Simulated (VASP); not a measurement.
# ZnAt2: single point with PBEsol

The system is ZnAt2.

```xyz
3
Lattice="2.0622 1.1906 10.3472 -2.0622 1.1906 10.3472 0.0000 -2.3813 10.3472" Properties=species:S:1:pos:R:3 pbc="T T T"
Zn    0.0000    0.0000    0.0000
At    0.0000    0.0000    8.6721
At    0.0000    0.0000   22.3695
```

```json
{"Program": "VASP 6.6.1", "Task": "single point", "Functional": "PBEsol", "Potentials or basis": "VASP PAW PBE potentials, release 64 (Zn, At)", "Cutoff": "520 eV", "k mesh": "6 × 6 × 6", "Occupations": "gaussian, width 0.05 eV", "Spin": "no spin polarisation"}
```

* Pressure: 0.0 GPa
* Band gap on the k mesh: 1.45 eV (least direct gap 1.82 eV)

Levels at points of the mesh, in eV from the valence-band top:
```csv
k point,band 11,band 12,band 13,band 14,band 15,band 16
"(0.00, 0.00, 0.00)",-0.18,-0.04,-0.04,1.81,3.50,5.05
"(0.50, 0.00, 0.00)",-1.67,-0.80,-0.36,1.47,4.37,5.53
"(0.50, 0.50, 0.00)",-1.67,-0.79,-0.36,1.45,4.32,5.42
"(0.50, 0.50, 0.50)",-0.18,-0.04,-0.04,1.96,3.46,5.02
```

Wall time 10 min on 1 thread of Intel(R) Xeon(R) Platinum 8488C (Sapphire Rapids), on a shared host, peak memory 0.9 GiB.

Caveat: the PAW data sets were made with another functional, which shifts forces and pressure a little; spin-orbit coupling is left out, which moves the levels of the heavy elements. A k mesh can miss the band edges.
